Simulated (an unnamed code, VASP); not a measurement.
# Two plane-wave programs on Mn

```
CELL_PARAMETERS angstrom
3.81835 0.00000 0.00000
-1.90918 3.30679 0.00000
0.00000 0.00000 2.40245
ATOMIC_POSITIONS crystal
Mn 0.00000 0.00000 0.00000
Mn 0.33333 0.66667 0.50000
Mn 0.66667 0.33333 0.50000
```

Alike in both runs: functional LDA; k mesh 9 × 9 × 13; occupations fermi-dirac, width 0.1 eV; no spin polarisation.

The unnamed code relaxed the structure, and its values are those at the end. VASP's run is a single point on that final structure, the one shown.

```csv
,VASP,unnamed code
version,VASP 6.6.1,unnamed code
potentials or method,"VASP PAW LDA potentials, release 64 (Mn_pv), cutoff 520 eV","plane waves (420 eV) with PAW, scalar-relativistic"
valence electrons in the cell,39,45
```

```tsv
	VASP	unnamed code	unnamed code less VASP
pressure (GPa)	0.6	0.0	-0.64
```

LDA's correlation is that of Perdew and Zunger in VASP and of Perdew and Wang (1992) in the unnamed code. VASP's potentials hold 39 valence electrons a cell and the unnamed code's 45, so a difference there can come from the potentials and not from the codes.

Run times:

- unnamed code: 16 s of wall time on 2 threads of an Intel Xeon Platinum 8259CL (Skylake/Cascade Lake), started by `dft run input.yaml --threads 2 --pin off --max-ram 5120MiB --backend cpu --events-out ev --progress --plain --runs-dir out`.

Each run was timed once on a shared host, so it is rough. The unnamed code's time covers its whole relaxation, of 8 steps. The unnamed code was a development build. These times show the scale of the cost.
